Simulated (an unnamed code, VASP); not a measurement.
## MoS2 in VASP and in the unnamed code

File INCAR:

```
SYSTEM = MoS2
PREC     = Accurate       ! precision mode
ENCUT    = 520            ! plane-wave cutoff, eV
EDIFF    = 1E-6           ! SCF threshold, eV
ISMEAR   = 0              ! smearing method
SIGMA    = 0.15           ! smearing width, eV
LREAL    = .False.        ! projectors in reciprocal space
LASPH    = .True.         ! aspherical terms in the spheres
NELM     = 80             ! most SCF steps
ALGO     = Normal         ! electronic algorithm
ISIF     = 2              ! what is computed and relaxed
LWAVE    = .False.        ! write WAVECAR
LCHARG   = .False.        ! write CHGCAR
GGA      = CA             ! functional
NBANDS   = 20             ! bands
```

The input KPOINTS:

```
Automatic mesh
0
Gamma
  12 12 2
  0 0 0
```

File POSCAR:

```
MoS2
1.0
    3.1841300000      0.0000000000      0.0000000000
   -1.5920600000      2.7575300000      0.0000000000
    0.0000000000      0.0000000000     17.3346000000
Mo S
1 2
Direct
   -0.0062811506      0.0000000000      0.0000000000
    0.3333333333      0.6666666667      0.0894900000
    0.3333333333      0.6666666667      0.9105100000
```

Input for the unnamed code:

```yaml
crystal:
  lattice:
    - [3.18413, 0.0, 0.0]
    - [-1.59206, 2.75753, 0.0]
    - [0.0, 0.0, 17.3346]
  atoms:
    - { symbol: Mo, position: [-0.006281150581163457, 0.0, 0.0] }
    - { symbol: S, position: [0.3333333333333333, 0.6666666666666666, 0.08949] }
    - { symbol: S, position: [0.3333333333333333, 0.6666666666666666, 0.91051] }
basis:
  ecutwfc: 476.19925930478996
kpoints:
  mp_grid:
    grid: [12, 12, 2]
    shift: [0.0, 0.0, 0.0]
hamiltonian:
  xc: lda
scf:
  occupations:
    method: gaussian
    width: 0.15
output:
  forces: true
```

Alike in both runs: task single point; functional LDA; k mesh 12 × 12 × 2; occupations gaussian, width 0.15 eV; no spin polarisation.

```csv
,VASP,unnamed code
version,VASP 6.6.1,unnamed code
potentials or method,"VASP PAW LDA potentials, release 64 (Mo_sv, S), cutoff 520 eV","plane waves, PAW"
valence electrons in the cell,26,26
```

|  | VASP | unnamed code | unnamed code less VASP |
| --- | --- | --- | --- |
| rms of the force components (eV/Å) | 0.238 | 0.244 | +0.0060 |

LDA's correlation is that of Perdew and Zunger in VASP and of Perdew and Wang (1992) in the unnamed code. Atom by atom the forces differ by 0.008 eV/Å (rms over components).
